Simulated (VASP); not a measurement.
Crystal: CsSe.

```
CELL_PARAMETERS angstrom
0.00000 3.31251 3.31251
3.31251 0.00000 3.31251
3.31251 3.31251 0.00000
ATOMIC_POSITIONS crystal
Cs 0.00000 0.00000 0.00000
Se 0.50000 0.50000 0.50000
```

```yaml
Program: VASP 6.6.1
Task: relaxation of cell and atoms
Functional: PBE
Potentials_or_basis: VASP PAW PBE potentials, release 64 (Cs_sv, Se)
Cutoff: 600 eV
k_mesh: 4 × 4 × 4
Occupations: gaussian, width 0.1 eV
Spin: no spin polarisation
```

At the start: pressure 5.5 GPa; volume 36.35 Å³/atom.

**Question.** How do energy, volume and symmetry change on relaxing?

**Answer.** Over 5 steps the energy falls by 162.5 meV/atom and the volume is 49.47 Å³/atom (+36.1 %); space group Fm-3m (No. 225, to 0.1 Å) before and after.

Step by step:
```
step  energy change (eV)  largest force (eV/Å)  pressure (GPa)  volume (Å³)
   1              0.0000                0.0000            5.53        72.69
   2             -0.2793                0.0000            1.45        86.70
   3             -0.3188                0.0000            0.46        93.64
   4             -0.3009                0.0000           -0.69       108.62
   5             -0.3251                0.0000           -0.06        98.94
```

Final structure:
```yaml
crystal:
  lattice:
    - [0.00000, 3.67094, 3.67094]
    - [3.67094, 0.00000, 3.67094]
    - [3.67094, 3.67094, 0.00000]
  atoms:
    - { symbol: Cs, position: [0.00000, 0.00000, 0.00000] }
    - { symbol: Se, position: [0.50000, 0.50000, 0.50000] }
```

Caveat: the k points lie up to 0.37 Å⁻¹ apart in the final cell, too coarse for converged energies and pressures of a metal; the volume moved by over 15 % at a fixed basis, so the end points are rough; an odd number of electrons without spin polarisation forces a metal; a magnetic or distorted state may lie lower.

Timing: the PBE cell relaxation behind this (2 atoms in its input) needed 30 s of wall time on one MPI rank of AMD EPYC 9R45 (Zen 5). The command was `mpirun -np 1 vasp_std > vasp.out`. The host was shared with other jobs.
